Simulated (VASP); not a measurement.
# GaAs in VASP: single point with PBEsol

Aim: the single point of GaAs with PBEsol.

Program: VASP 6.6.1. These are calculated values, not measurements. Logs are shortened: lines on timing, memory, paths and dates and some standing lists are left out, and cuts for length are marked.

### 1 The cell of the first run

The cell holds a slab with vacuum, 16 atoms: a = 6.570 Å, b = 6.911 Å, c = 19.985 Å, α = 90.00°, β = 90.00°, γ = 90.00°.

### 2 Single point, PBEsol

The input, INCAR:

```
ALGO = Normal ; DIPOL = 0.5 0.5 0.500
EDIFF = 1E-6 ; ENCUT = 400
GGA = PS ; GGA_COMPAT = False
IDIPOL = 3 ; ISIF = 2
ISMEAR = 0 ; LASPH = True
LCHARG = True ; LDIPOL = True
LELF = True ; LREAL = False
LVACPOTAV = True ; LVHAR = True
LWAVE = False ; NBANDS = 86
NELM = 120 ; NELMDL = -8
PREC = Accurate ; SIGMA = 0.03
```

The input, KPOINTS:

```
k-points
0
Gamma
  4 4 1
```

The input, POSCAR:

```
GaAs
1.0
    6.5701705928      0.0000000000      0.0000000000
    0.0000000000      6.9110621440      0.0000000000
    0.0000000000      0.0000000000     19.9851554030
Ga As
8 8
Direct
   -0.0304317070      0.6145015476      0.3749470262
    0.4695682930      0.3854984524      0.3749470262
    0.0131839428      0.1752833461      0.4455067343
    0.5131839428      0.8247166539      0.4455067343
    0.0131815760      0.6752866714      0.5544928995
    0.5131815760      0.3247133286      0.5544928995
   -0.0304329340      0.1145037066      0.6250525423
    0.4695670660      0.8854962934      0.6250525423
    0.6271040564      0.6820365437      0.3394230983
    0.1271040564      0.3179634563      0.3394230983
    0.6361471441      0.1629028256      0.4511253255
    0.1361471441      0.8370971744      0.4511253255
    0.6361458099      0.6628997625      0.5488755697
    0.1361458099      0.3371002375      0.5488755697
    0.6271021118      0.1820335306      0.6605768043
    0.1271021118      0.8179664694      0.6605768043
```

Potentials or basis: VASP PAW PBE potentials, release 64 (Ga_d, As).

Run with:

```bash
> cat potpaw_PBE.64/Ga_d/POTCAR potpaw_PBE.64/As/POTCAR > POTCAR
> mpirun -np 1 vasp_std > vasp.out
```

OUTCAR:

```text
EDIFF = 1E-6
   ENCUT = 400
   GGA = PS
   ISIF = 2
   ISMEAR = 0
   LASPH = True
   LREAL = False
   NELM = 120
   NELMDL = -8
   PREC = Accurate

 ion  position               nearest neighbor table
   1  0.970  0.615  0.375-  10 2.40   9 2.41  12 2.43
   2  0.470  0.385  0.375-   9 2.40  10 2.41  11 2.43
   3  0.013  0.175  0.446-  10 2.46  12 2.48  11 2.48  14 2.48
   4  0.513  0.825  0.446-   9 2.46  11 2.48  12 2.48  13 2.48
   5  0.013  0.675  0.554-  16 2.46  14 2.48  13 2.48  12 2.48
   6  0.513  0.325  0.554-  15 2.46  13 2.48  14 2.48  11 2.48
   7  0.970  0.115  0.625-  16 2.40  15 2.41  14 2.43
   8  0.470  0.885  0.625-  15 2.40  16 2.41  13 2.43
   9  0.627  0.682  0.339-   2 2.40   1 2.41   4 2.46
  10  0.127  0.318  0.339-   1 2.40   2 2.41   3 2.46
  11  0.636  0.163  0.451-   2 2.43   4 2.48   3 2.48   6 2.48
  12  0.136  0.837  0.451-   1 2.43   3 2.48   4 2.48   5 2.48
  13  0.636  0.663  0.549-   8 2.43   6 2.48   5 2.48   4 2.48
  14  0.136  0.337  0.549-   7 2.43   5 2.48   6 2.48   3 2.48
  15  0.627  0.182  0.661-   8 2.40   7 2.41   6 2.46
  16  0.127  0.818  0.661-   7 2.40   8 2.41   5 2.46

  LATTYP: Found a simple orthorhombic cell.
 ALAT       =     6.5701705928
 B/A-ratio  =     1.0518847336
 C/A-ratio  =     3.0418015972

  Lattice vectors:

 A1 = (   6.5701705928,   0.0000000000,   0.0000000000)
 A2 = (   0.0000000000,   6.9110621440,   0.0000000000)
 A3 = (   0.0000000000,   0.0000000000,  19.9851554030)

Analysis of symmetry for initial positions (statically):
=====================================================================
 Subroutine PRICEL returns:
 Original cell was already a primitive cell.

 Routine SETGRP: Setting up the symmetry group for a
 simple orthorhombic supercell.

 Subroutine GETGRP returns: Found  4 space group operations
 (whereof  1 operations were pure point group operations)
 out of a pool of  8 trial point group operations.

The static configuration has the point symmetry C_1 .
 The point group associated with its full space group is C_2v.

Analysis of symmetry for dynamics (positions and initial velocities):
=====================================================================
 Subroutine PRICEL returns:
 Original cell was already a primitive cell.

 Routine SETGRP: Setting up the symmetry group for a
 simple orthorhombic supercell.

 Subroutine GETGRP returns: Found  4 space group operations
 (whereof  1 operations were pure point group operations)
 out of a pool of  8 trial point group operations.

The dynamic configuration has the point symmetry C_1 .
 The point group associated with its full space group is C_2v.

 Subroutine INISYM returns: Found  4 space group operations
 (whereof  1 operations are pure point group operations),
 and found     1 'primitive' translations

----------------------------------------------------------------------------------------

                                     Primitive cell

  volume of cell :     907.4631

  direct lattice vectors                    reciprocal lattice vectors
     6.570170593  0.000000000  0.000000000     0.152203050  0.000000000  0.000000000
     0.000000000  6.911062144  0.000000000     0.000000000  0.144695559  0.000000000
     0.000000000  0.000000000 19.985155403     0.000000000  0.000000000  0.050037139

  length of vectors
     6.570170593  6.911062144 19.985155403     0.152203050  0.144695559  0.050037139

  position of ions in fractional coordinates (direct lattice)
     0.969568293  0.614501548  0.374947026
     0.469568293  0.385498452  0.374947026
     0.013183943  0.175283346  0.445506734
     0.513183943  0.824716654  0.445506734
     0.013181576  0.675286671  0.554492899
     0.513181576  0.324713329  0.554492899
[... 8 lines left out ...]
     0.627102112  0.182033531  0.660576804
     0.127102112  0.817966469  0.660576804

  ion indices of the primitive-cell ions
   primitive index   ion index
                 1           1
                 2           2
                 3           3
                 4           4
                 5           5
                 6           6
[... 8 lines left out ...]
                15          15
                16          16

----------------------------------------------------------------------------------------

 KPOINTS: k-points

Automatic generation of k-mesh.
 Grid dimensions read from file:
 generate k-points for:    4    4    1

 Generating k-lattice:

  Cartesian coordinates                     Fractional coordinates (reciprocal lattice)
     0.038050762  0.000000000  0.000000000     0.250000000  0.000000000  0.000000000
     0.000000000  0.036173890  0.000000000     0.000000000  0.250000000  0.000000000
     0.000000000  0.000000000  0.050037139     0.000000000  0.000000000  1.000000000

  Length of vectors
     0.038050762  0.036173890  0.050037139

  Shift w.r.t. Gamma in fractional coordinates (k-lattice)
     0.000000000  0.000000000  0.000000000

 Subroutine IBZKPT returns following result:
 ===========================================

 Found      9 irreducible k-points:

 Following reciprocal coordinates:
            Coordinates               Weight
  0.000000  0.000000  0.000000      1.000000
  0.250000  0.000000  0.000000      2.000000
  0.500000  0.000000  0.000000      1.000000
  0.000000  0.250000  0.000000      2.000000
  0.250000  0.250000  0.000000      4.000000
  0.500000  0.250000  0.000000      2.000000
  0.000000  0.500000  0.000000      1.000000
  0.250000  0.500000  0.000000      2.000000
  0.500000  0.500000  0.000000      1.000000
   k-points           NKPTS =      9   k-points in BZ     NKDIM =      9   number of bands    NBANDS=     86
   number of dos      NEDOS =    301   number of ions     NIONS =     16
   total plane-waves  NPLWV = 322560
   dimension x,y,z NGX =    48 NGY =   48 NGZ =  140
   dimension x,y,z NGXF=    96 NGYF=   96 NGZF=  280
   ions per type =               8   8
   NGX,Y,Z   is equivalent  to a cutoff of  12.15, 11.55, 11.65 a.u.
   NGXF,Y,Z  is equivalent  to a cutoff of  24.29, 23.09, 23.29 a.u.
 SYSTEM =  unknown system
   PREC   = accura    normal or accurate (medium, high low for compatibility)
   ISTART =      0    job   : 0-new  1-cont  2-samecut
   ICHARG =      2    charge: 1-file 2-atom 10-const
   ISPIN  =      1    spin polarized calculation?
   LNONCOLLINEAR =      F non collinear calculations
   LSORBIT =      F    spin-orbit coupling
   LASPH  =      T    aspherical Exc in radial PAW
   ENCUT  =  400.0 eV  29.40 Ry    5.42 a.u.  10.71 11.27 32.59*2*pi/ulx,y,z
   NELM   =    120;   NELMIN=  2; NELMDL= -8     # of ELM steps
   EDIFF  = 0.1E-05   stopping-criterion for ELM
   LREAL  =      F    real-space projection
   EDIFFG = 0.1E-04   stopping-criterion for IOM
   NSW    =      0    number of steps for IOM
   IBRION =     -1    ionic relax: 0-MD 1-quasi-New 2-CG
   NFREE  =      0    steps in history (QN), initial steepest desc. (CG)
   ISIF   =      2    stress and relaxation
   ISYM   =      2    0-nonsym 1-usesym 2-fastsym
   POTIM  = 0.5000    time-step for ionic-motion
   TEBEG  =    0.0;   TEEND  =   0.0 temperature during run
   PSTRESS=    0.0 pullay stress
   NELECT =     144.0000    total number of electrons
   NUPDOWN=      -1.0000    fix difference up-down
   EMIN   =  10.00;   EMAX   =-10.00  energy-range for DOS
   EFERMI =   0.00;   METHOD = LEGACY
   ISMEAR =     0;   SIGMA  =   0.03  broadening in eV -4-tet -1-fermi 0-gaus
   EFERMI_NEDOS =   21; number of points for ismear=-14 and -15
   IALGO  =     38    algorithm
   IMIX   =      4    mixing-type and parameters
     AMIX     =   0.40;   BMIX     =  1.00
     AMIX_MAG =   1.60;   BMIX_MAG =  1.00
  volume/ion in A,a.u.               =      56.72       382.74
  Fermi-wavevector in a.u.,A,eV,Ry     =   0.886311  1.674884 10.688012  0.785547
  Thomas-Fermi vector in A             =   2.007460
   LORBIT       =      0    0 simple, 1 ext, 2 COOP (PROOUT), +10 PAW based schemes
   GGA     = PS    functional components
   LHFCALC =     F    Hartree Fock is set to
   AEXX    =    0.0000 exact exchange contribution
   IVDW    =     0    specifies the selected vdW correction
   LEPSILON=     F    determine dielectric tensor
   LRPA    =     F    only Hartree local field effects (RPA)
 non-spin polarized calculation
 Gauss-broadening in eV      SIGMA  =   0.03
  energy-cutoff  :      400.00
  volume of cell :      907.46
 maximum number of plane-waves:     16517
 NGX is ok and might be reduce to    48
   NGX = 21   NGY = 23   NGZ = 65

 dipolmoment           0.000000      0.000000      0.000000 electrons x Angstroem

 number of electron     144.0000084 magnetization

 dipolmoment           0.000000      0.000000     -0.000038 electrons x Angstroem

 Free energy of the ion-electron system (eV)
  ---------------------------------------------------
  ext. energy  EPLUGINS =         0.00000000
  ---------------------------------------------------
  free energy    TOTEN  =       -69.14708474 eV

  energy without entropy =      -69.14708474  energy(sigma->0) =      -69.14708474

 E-fermi :  -1.5982     XC(G=0):  -4.5632

 val. band max:       -1.7628945599   @ k =   0.0000   0.0000   0.0000
 cond. band min:      -0.2272963716   @ k =   0.5000   0.5000   0.0000
 fundamental gap:      1.5355981883
 Fermi energy:        -1.5981590061

 k-point     1 :       0.0000    0.0000    0.0000
  band No.  band energies     occupation
      1     -16.3647      2.00000
      2     -16.3600      2.00000
      3     -16.3293      2.00000
      4     -16.3276      2.00000
      5     -16.2692      2.00000
      6     -16.2674      2.00000
[... 76 lines left out ...]
     83       2.4366      0.00000
     84       2.5094      0.00000

 k-point     2 :       0.2500    0.0000    0.0000
  band No.  band energies     occupation
      1     -16.3604      2.00000
      2     -16.3564      2.00000
      3     -16.3354      2.00000
      4     -16.3349      2.00000
      5     -16.2672      2.00000
      6     -16.2645      2.00000
[... 602 lines left out ...]
  band No.  band energies     occupation
      1     -16.3512      2.00000
      2     -16.3511      2.00000
      3     -16.3507      2.00000
      4     -16.3507      2.00000
      5     -16.2651      2.00000
      6     -16.2651      2.00000
[... 76 lines left out ...]
     83       1.9170      0.00000
     84       1.9170      0.00000
 [bands above 84 left out]

------------------------ aborting loop because EDIFF is reached ----------------------------------------

  FORCE on cell =-STRESS in cart. coord.  units (eV):
  Direction    XX          YY          ZZ          XY          YZ          ZX
  --------------------------------------------------------------------------------------
  -------------------------------------------------------------------------------------
  Total       -2.6248447     -2.3992559     -0.1343214      0.0000000      0.0000000      0.0000000
  in kB       -4.6343114     -4.2360218     -0.2371520      0.0000000      0.0000000      0.0000000
  external PRESSURE =      -3.0358284 kB  Pullay stress =       0.0000000 kB

 VOLUME and BASIS-vectors are now :
 -----------------------------------------------------------------------------
  energy-cutoff  :      400.00
  volume of cell :      907.46
      direct lattice vectors                 reciprocal lattice vectors
     6.570170593  0.000000000  0.000000000     0.152203050  0.000000000  0.000000000
     0.000000000  6.911062144  0.000000000     0.000000000  0.144695559  0.000000000
     0.000000000  0.000000000 19.985155403     0.000000000  0.000000000  0.050037139

 POSITION                                       TOTAL-FORCE (eV/Angst)
 -----------------------------------------------------------------------------------
      6.37023      4.24686      7.49337         0.004204      0.006489      0.000139
      3.08514      2.66420      7.49337         0.004204     -0.006489      0.000139
      0.08662      1.21139      8.90352        -0.005859     -0.001541      0.004406
      3.37171      5.69967      8.90352        -0.005859      0.001541      0.004406
      0.08661      4.66695     11.08163        -0.005859     -0.001541     -0.004406
      3.37169      2.24411     11.08163        -0.005859      0.001541     -0.004406
[... 8 lines left out ...]
      4.12017      1.25805     13.20173        -0.004013      0.008923      0.027149
      0.83508      5.65302     13.20173        -0.004013     -0.008923      0.027149
 -----------------------------------------------------------------------------------
    total drift:                                0.004160      0.004504      0.001082

  FREE ENERGIE OF THE ION-ELECTRON SYSTEM (eV)
  ---------------------------------------------------
  free  energy   TOTEN  =       -69.1470847400 eV

  energy  without entropy=      -69.1470847400  energy(sigma->0) =      -69.14708474

 vacuum level on the upper side and lower side of the slab         3.451         3.451
```

Run time: 46 min. Hardware: 1 thread of Intel Xeon 8259CL, shared host; peak memory 0.84 GiB.

What came out:

- Free energy: -69.1471 eV
- Largest force: 0.029 eV/Å
- Band gap on the k mesh: 1.54 eV (least direct gap 1.57 eV)

Forces on the atoms (eV/Å):
```
Ga   0.004  0.006  0.000
Ga   0.004 -0.006  0.000
Ga  -0.006 -0.002  0.004
Ga  -0.006  0.002  0.004
Ga  -0.006 -0.002 -0.004
Ga  -0.006  0.002 -0.004
Ga   0.004  0.006  0.000
Ga   0.004 -0.006  0.000
As  -0.004  0.009 -0.027
As  -0.004 -0.009 -0.027
As   0.006  0.002 -0.003
As   0.006 -0.002 -0.003
As   0.006  0.002  0.003
As   0.006 -0.002  0.003
As  -0.004  0.009  0.027
As  -0.004 -0.009  0.027
```

Levels at points of the mesh, in eV from the valence-band top:
| k point | band 68 | band 69 | band 70 | band 71 | band 72 | band 73 | band 74 | band 75 | band 76 | band 77 |
| --- | --- | --- | --- | --- | --- | --- | --- | --- | --- | --- |
| (0.00, 0.00, 0.00) | -1.09 | -0.48 | -0.38 | -0.05 | 0.00 | 1.57 | 1.66 | 1.89 | 2.30 | 2.47 |
| (0.50, 0.00, 0.00) | -1.27 | -0.71 | -0.71 | -0.52 | -0.52 | 2.05 | 2.05 | 2.11 | 2.11 | 2.55 |
| (0.00, 0.50, 0.00) | -0.94 | -0.65 | -0.65 | -0.31 | -0.31 | 1.92 | 1.92 | 2.07 | 2.07 | 2.77 |
| (0.50, 0.50, 0.00) | -1.34 | -1.01 | -1.01 | -1.01 | -1.01 | 1.54 | 1.54 | 1.54 | 1.54 | 2.79 |

Caveat: the PAW data sets were made with another functional, which shifts forces and pressure a little.
